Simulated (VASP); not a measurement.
Crystal: GaAs5.

```
Ga As
1.0
     5.22942    0.00000    0.00000
    -2.61471    4.52881    0.00000
     0.00000    0.00000    6.10190
Ga As
1 5
Cartesian
  0.0000 0.0000 0.0000
  0.0000 3.0192 4.4826
  0.0000 3.0192 1.6193
  2.6147 1.5096 1.6193
  2.6147 1.5096 4.4826
  0.0000 0.0000 3.0510
```

The cell was generated, and may not be a known phase.

| Quantity | Value |
| --- | --- |
| Program | VASP 6.6.1 |
| Task | relaxation of cell and atoms |
| Functional | PBE |
| Potentials or basis | VASP PAW PBE potentials, release 64 (Ga_d, As) |
| Cutoff | 600 eV |
| k mesh | 6 × 6 × 4 |
| Occupations | gaussian, width 0.1 eV |
| Spin | no spin polarisation |

At the start: pressure -8.9 GPa; volume 24.09 Å³/atom.

Problem. Where does the relaxation end?

Solution. Over 11 steps the energy falls by 164.9 meV/atom and the volume is 20.96 Å³/atom (-13.0 %); space group P6/mmm (No. 191, to 0.1 Å) before and after.

The path:
```csv
step,energy change (eV),largest force (eV/Å),pressure (GPa),volume (Å³)
1,0.0000,0.8062,-8.87,144.51
2,-0.9050,0.1908,1.51,118.36
3,-0.9113,0.2646,0.44,119.97
4,-0.9110,0.2850,0.14,120.43
5,-0.9258,0.1566,0.13,120.95
6,-0.9262,0.1263,0.14,121.04
7,-0.9355,0.1146,0.11,121.56
8,-0.9636,0.1052,0.24,123.12
9,-0.9693,0.4280,0.79,126.24
10,-0.9823,0.1188,0.48,124.68
11,-0.9895,0.0071,-0.01,125.79
```

Final structure:
```cif
data_structure
_symmetry_space_group_name_H-M 'P 1'
_symmetry_Int_Tables_number 1
_cell_length_a 4.9693
_cell_length_b 4.9693
_cell_length_c 5.8817
_cell_angle_alpha 90.000
_cell_angle_beta 90.000
_cell_angle_gamma 120.000
_cell_volume 125.79
loop_
_atom_site_label
_atom_site_type_symbol
_atom_site_fract_x
_atom_site_fract_y
_atom_site_fract_z
_atom_site_occupancy
Ga1 Ga 0.00000 0.00000 0.00000 1
As1 As 0.33333 0.66667 0.71081 1
As2 As 0.33333 0.66667 0.28919 1
As3 As 0.66667 0.33333 0.28919 1
As4 As 0.66667 0.33333 0.71081 1
As5 As 0.00000 0.00000 0.50000 1
```

The PBE cell relaxation behind this (6 atoms in its input) took 17 min on one MPI rank of Intel Xeon 6975P-C (Granite Rapids). The command was `mpirun -np 1 vasp_std > vasp.out`. The host was shared with other jobs, which can slow a run.
